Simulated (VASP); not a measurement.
Here is a VASP 6.6.1 calculation.

The input INCAR:

```
ALGO     = Normal         # electronic algorithm
EDIFF    = 1E-6           # SCF threshold, eV
ENCUT    = 500            # plane-wave cutoff, eV
GGA      = PS             # functional
GGA_COMPAT= False        
ISIF     = 2              # what is computed and relaxed
ISMEAR   = 0              # smearing method
LASPH    = True           # aspherical terms in the spheres
LCHARG   = False          # write CHGCAR
LREAL    = False          # projectors in reciprocal space
LWAVE    = False          # write WAVECAR
NBANDS   = 15             # bands
NELM     = 120            # most SCF steps
PREC     = Accurate       # precision mode
SIGMA    = 0.05           # smearing width, eV
```

Contents of KPOINTS:

```
k-points
0
Gamma
  10 10 10
```

Contents of POSCAR:

```
CaS
1.0
    0.0000000000      2.8903763434      2.8903763434
    2.8903763434      0.0000000000      2.8903763434
    2.8903763434      2.8903763434      0.0000000000
Ca S
1 1
Direct
    0.0000000000      0.0000000000      0.0000000000
    0.5000000000      0.5000000000      0.5000000000
```

Potentials or basis: VASP PAW PBE potentials, release 64 (Ca_sv, S).

Command:

```sh
$ cat potpaw_PBE.64/Ca_sv/POTCAR potpaw_PBE.64/S/POTCAR > POTCAR
$ mpirun -np 1 vasp_std > vasp.out
```

Q: Predict the band gap on the k mesh.

A: 2.33 eV (least direct gap 3.12 eV).

Q: What does it give for the pressure?

A: -3.9 GPa.

Caveat: the cell stands under tension; the PAW data sets were made with another functional, which shifts forces and pressure a little. A k mesh can miss the band edges.

Cost: the PBEsol single point behind this (2 atoms in its input) took 38 s (wall time) on one MPI rank of Intel Xeon Platinum 8375C (Ice Lake). The host was shared with other jobs.
